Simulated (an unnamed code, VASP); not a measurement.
## MgO in VASP and in the unnamed code

File POSCAR:

```
MgO
1.0
    2.6079589253     -0.0628728224     -0.0628728224
   -0.0628728224      2.6079589253     -0.0628728224
   -0.0628728224     -0.0628728224      2.6079589253
Mg O
1 1
Direct
    0.0000000000      0.0000000000      0.0000000000
    0.5000000000      0.5000000000      0.5000000000
```

Contents of INCAR.step1:

```
SYSTEM = MgO
PREC = Accurate
ENCUT = 920
ISMEAR = 0
SIGMA = 0.01
LREAL = .FALSE.
LASPH = .TRUE.
NELM = 120
NBANDS = 15
GGA = PE
ALGO = Normal
EDIFF = 1E-5
LWAVE = .TRUE.
LCHARG = .FALSE.
GGA_COMPAT = .FALSE.
```

Contents of INCAR.step2:

```
SYSTEM = MgO
PREC = Accurate
ENCUT = 920
EDIFF = 1E-6
ISMEAR = 0
SIGMA = 0.01
LREAL = .FALSE.
LASPH = .TRUE.
NELM = 120
ALGO = Normal
ISIF = 2
LWAVE = .FALSE.
LCHARG = .TRUE.
METAGGA = R2SCAN
LMIXTAU = .TRUE.
LELF = .TRUE.
LVHAR = .TRUE.
NBANDS = 15
ISTART = 1
GGA_COMPAT = .FALSE.
```

File KPOINTS:

```
Automatic mesh
0
G
  10 10 10
  0 0 0
```

Input for the unnamed code:

```yaml
crystal:
  lattice:
    - [2.6079589253, -0.0628728224, -0.0628728224]
    - [-0.0628728224, 2.6079589253, -0.0628728224]
    - [-0.0628728224, -0.0628728224, 2.6079589253]
  atoms:
    - { symbol: Mg, position: [0.0, 0.0, 0.0] }
    - { symbol: O, position: [0.5, 0.5, 0.5] }
kpoints:
  mp_grid: { grid: [10, 10, 10] }
  band_path:
    path: [[0.0, 0.0, 0.0], [0.0, 0.5, 0.0], [0.5, 0.5, 0.0], [0.5, 0.5, 0.5]]
    npoints: 1
hamiltonian:
  xc: r2scan
scf:
  occupations: { method: fixed }
  n_extra_bands: 4
output:
  forces: true
  stress: true
  eigenvalues: true
```

Change from the starting cell: epitaxial_111 strain +1.8%.

Alike in both runs: task single point; functional r2SCAN; k mesh 10 × 10 × 10; no spin polarisation.

|  | VASP | unnamed code |
| --- | --- | --- |
| version | VASP 6.6.1 | unnamed code |
| potentials or method | VASP PAW PBE potentials, release 64 (Mg_sv, O) | plane waves, PAW |
| plane-wave cutoff (eV) | 920 | 500 |
| occupations | gaussian, width 0.01 eV | fixed |
| valence electrons in the cell | 16 | 16 |

|  | VASP | unnamed code | unnamed code less VASP |
| --- | --- | --- | --- |
| gap on the k mesh at the Fermi level (eV) | 3.75 | 3.73 | -0.026 |
| pressure (GPa) | 4.4 | 3.9 | -0.46 |
| traceless stress, the component that is largest in VASP (GPa) | -1.89 | -1.96 | -0.072 |

VASP's potentials were made for PBE, not for r2SCAN.
